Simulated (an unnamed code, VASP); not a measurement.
# One calculation of SnSe2, two programs

```
Se Sn
1.0
     3.82385    0.00000    0.00000
    -1.91193    3.31155    0.00000
     0.00000    0.00000   30.16000
Se Sn
2 1
Direct
  0.33333 0.66667 0.23174
  0.66667 0.33333 0.33789
  0.00000 0.00000 0.28481
```

Alike in both runs: functional PBE; dispersion D3(BJ); k mesh 12 × 12 × 1; occupations gaussian, width 0.03 eV; no spin polarisation.

The unnamed code relaxed the structure, and its values are those at the end. VASP's run is a single point on that final structure, the one shown.

|  | VASP | unnamed code |
| --- | --- | --- |
| version | VASP 6.6.1 | unnamed code |
| potentials or method | VASP PAW PBE potentials, release 64 (Se, Sn_d) | scalar-relativistic, plane waves, PAW |
| plane-wave cutoff (eV) | 400 | 420 |
| valence electrons in the cell | 26 | 46 |

```csv
,VASP,unnamed code,unnamed code less VASP
gap on the k mesh at the Fermi level (eV),0.77,0.78,+0.002
least direct gap on the mesh (eV),1.11,1.12,+0.002
rms of the force components (eV/Å),0.007,0.000,-0.0069
```

VASP's potentials hold 26 valence electrons a cell and the unnamed code's 46, so a difference there can come from the potentials and not from the codes. The unnamed code's warnings: slab cell height set, structure snapped to symmetry.

Time and hardware:

- unnamed code: 40 s of wall time on 2 threads of an Arm Neoverse V2, started by `dft run input.yaml --threads 2 --pin off --max-ram 5120MiB --backend cpu --events-out ev --progress --plain --runs-dir out`.

Each run was timed once on a host shared with other jobs, which can slow it. The unnamed code's time covers its whole relaxation, of 5 steps. The unnamed code was a development build. These times show the scale of the cost.
